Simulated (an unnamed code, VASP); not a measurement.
## TaC: VASP beside the unnamed code

```xyz
8
Lattice="3.1646 0.0000 0.0000 0.0000 3.1646 0.0000 0.0000 0.0000 28.8355" Properties=species:S:1:pos:R:3 pbc="T T T"
Ta    0.0000    0.0000    6.0000
Ta    1.5823    1.5823    8.1851
Ta    0.0000    0.0000   10.4126
Ta    1.5823    1.5823   12.6720
C     1.5823    1.5823    6.0000
C     0.0000    0.0000    8.1312
C     1.5823    1.5823   10.4309
C     0.0000    0.0000   12.5738
```

Alike in both runs: task single point; functional PBE; k mesh 10 × 10 × 1; occupations methfessel-paxton of order 1, width 0.1 eV; no spin polarisation.

```csv
,VASP,unnamed code
version,VASP 6.6.1,unnamed code
potentials or method,"VASP PAW PBE potentials, release 64 (Ta_pv, C), cutoff 520 eV","scalar-relativistic, plane waves, PAW"
valence electrons in the cell,60,68
```

|  | VASP | unnamed code | unnamed code less VASP |
| --- | --- | --- | --- |
| gap on the k mesh at the Fermi level (eV) | none | none | - |
| rms of the force components (eV/Å) | 0.888 | 0.887 | -0.0008 |

A gap of «none» marks a metal or a gap that the smearing closes. With one functional, cell and mesh, what is left measures potentials, basis and numerics. VASP's potentials hold 60 valence electrons a cell and the unnamed code's 68, so a difference there can come from the potentials and not from the codes. The unnamed code's warnings: xc potential rough in thin density.

Spin-orbit coupling is off throughout.

How long it took:

- unnamed code: 7.6 s of wall time on 4 threads of an Intel Xeon Platinum 8488C (Sapphire Rapids), started by `dft run input.yaml --threads 4 --pin off --max-ram 10240MiB --backend cpu --events-out ev --progress --plain --runs-dir out`.

Each time is that of a single run on a shared host, so it is rough. A run may also have computed things that aren't shown. The unnamed code was a development build. These times show the scale of the cost.
